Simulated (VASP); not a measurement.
Set up this calculation in VASP 6.6.1, as the native input.

```
Task                   : single point
Functional             : PBE
Potentials or basis    : VASP PAW PBE potentials, release 64 (Bi_d, Mo_sv)
Cutoff                 : 500 eV
k mesh                 : 6 × 6 × 4
Occupations            : gaussian, width 0.1 eV
Spin                   : no spin polarisation
Dipole correction      : no
Further INCAR settings : ALGO = Normal; EDIFF = 1e-06; NBANDS = 29
```

The structure of Bi2Mo lies in POSCAR:

```
Bi2Mo
1.0
    5.2833967800      0.0000000000      0.0000000000
   -2.6416983900      4.5755558297      0.0000000000
    0.0000000000      0.0000000000      3.1600251863
Bi Mo
2 1
Direct
    0.3333333333      0.6666666667      0.5000000000
    0.6666666667      0.3333333333      0.5000000000
    0.0000000000      0.0000000000      0.0000000000
```

These files were run (other wordings do the same):

INCAR

```
ALGO = Normal ; EDIFF = 1E-6
ENCUT = 500 ; GGA = PE
GGA_COMPAT = False ; ISIF = 2
ISMEAR = 0 ; LASPH = True
LCHARG = False ; LREAL = False
LWAVE = False ; NBANDS = 29
NELM = 120 ; PREC = Accurate
SIGMA = 0.1
```

KPOINTS

```
k-points
0
Gamma
  6 6 4
```

Potentials or basis: VASP PAW PBE potentials, release 64 (Bi_d, Mo_sv).

Command:

```bash
$ cat potpaw_PBE.64/Bi_d/POTCAR potpaw_PBE.64/Mo_sv/POTCAR > POTCAR
$ mpirun -np 1 vasp_std > vasp.out
```

It gave:

```json
{
  "Pressure": "0.0 GPa",
  "Band gap on the k mesh": "zero (bands 22 and 23 overlap by 1.38 eV)"
}
```

Caveat: the k points lie up to 0.50 Å⁻¹ apart, too coarse for converged energies and pressures of a metal; spin-orbit coupling is left out, which moves the levels of the heavy elements.

Wall time 26 s on 1 thread of Intel Xeon 8481C, on a shared host, peak memory 0.2 GiB.
